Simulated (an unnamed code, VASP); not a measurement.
**ZrO2 in VASP and in the unnamed code**

The input INCAR:

```
PREC     = Accurate       # precision mode
ENCUT    = 600            # plane-wave cutoff, eV
EDIFF    = 1E-6           # SCF threshold, eV
ISMEAR   = -5             # smearing method
SIGMA    = 0.05           # smearing width, eV
LREAL    = False          # projectors in reciprocal space
LASPH    = True           # aspherical terms in the spheres
NELM     = 120            # most SCF steps
ALGO     = Normal         # electronic algorithm
ISIF     = 2              # what is computed and relaxed
LWAVE    = False          # write WAVECAR
LCHARG   = False          # write CHGCAR
GGA      = PS             # functional
NBANDS   = 19             # bands
GGA_COMPAT= False
```

Contents of KPOINTS:

```
Automatic mesh
0
Gamma
  8 8 8
```

POSCAR

```
ZrO2
1.0
   -0.2013841527      2.4577375817      2.4577375817
    2.4577375817     -0.2013841527      2.4577375817
    2.4577375817      2.4577375817     -0.2013841527
Zr O
1 2
Direct
    0.0000000000      0.0000000000      0.0000000000
    0.2578556492      0.2578556492      0.2578556492
    0.7421443508      0.7421443508      0.7421443508
```

Input for the unnamed code:

```yaml
crystal:
  lattice:
    - [-0.2013841527, 2.4577375817, 2.4577375817]
    - [2.4577375817, -0.2013841527, 2.4577375817]
    - [2.4577375817, 2.4577375817, -0.2013841527]
  atoms:
    - { symbol: Zr, position: [0.0, 0.0, 0.0] }
    - { symbol: O, position: [0.2578556492, 0.2578556492, 0.2578556492] }
    - { symbol: O, position: [0.7421443508, 0.7421443508, 0.7421443508] }
basis:
  ecutwfc: 520.0
kpoints:
  mp_grid: { grid: [8, 8, 8] }
hamiltonian:
  xc: pbesol
  pseudopotentials: { kind: paw }
scf:
  occupations: { method: tetrahedron }
output:
  forces: true
  eigenvalues: true
  stress: true
```

Alike in both runs: task single point; functional PBEsol; k mesh 8 × 8 × 8; occupations tetrahedron; no spin polarisation.

|  | VASP | unnamed code |
| --- | --- | --- |
| version | VASP 6.6.1 | unnamed code |
| potentials or method | VASP PAW PBE potentials, release 64 (Zr_sv, O), cutoff 600 eV | scalar-relativistic, plane waves, PAW |
| valence electrons in the cell | 24 | 24 |

VASP gave:

- gap on the k mesh at the Fermi level (eV): 3.32
- pressure (GPa): -5.1
- traceless stress, the component that is largest in VASP (GPa): 5.17
- rms of the force components (eV/Å): 0.012

**Question.** Estimate the unnamed code's values.

**Answer.** gap on the k mesh at the Fermi level (eV): 3.32; pressure (GPa): -5.4; traceless stress, the component that is largest in VASP (GPa): 5.04; rms of the force components (eV/Å): 0.002.

VASP's potentials were made for PBE, not for PBEsol. Atom by atom the forces differ by 0.010 eV/Å (rms over components). The unnamed code's warnings: band table not solved further, tetrahedron derivatives may miss energy slope.

Cost of the runs:

|  | VASP | unnamed code |
| --- | --- | --- |
| wall time | not given | 4.8 s |
| run on | 1 core | 1 thread |
| processor | Intel Xeon 6975P-C (Granite Rapids) | Arm Neoverse N1 |
| launch command | `mpirun -np 1 vasp_std > vasp.out` | `dft run input.yaml --threads 1 --pin off --max-ram 2048MiB --backend cpu --events-out ev --progress --plain --runs-dir out` |

Each time is that of a single run on a host shared with other jobs, which can slow it. A run may also have computed things that aren't shown. The unnamed code was a development build. These times show the scale of the cost.
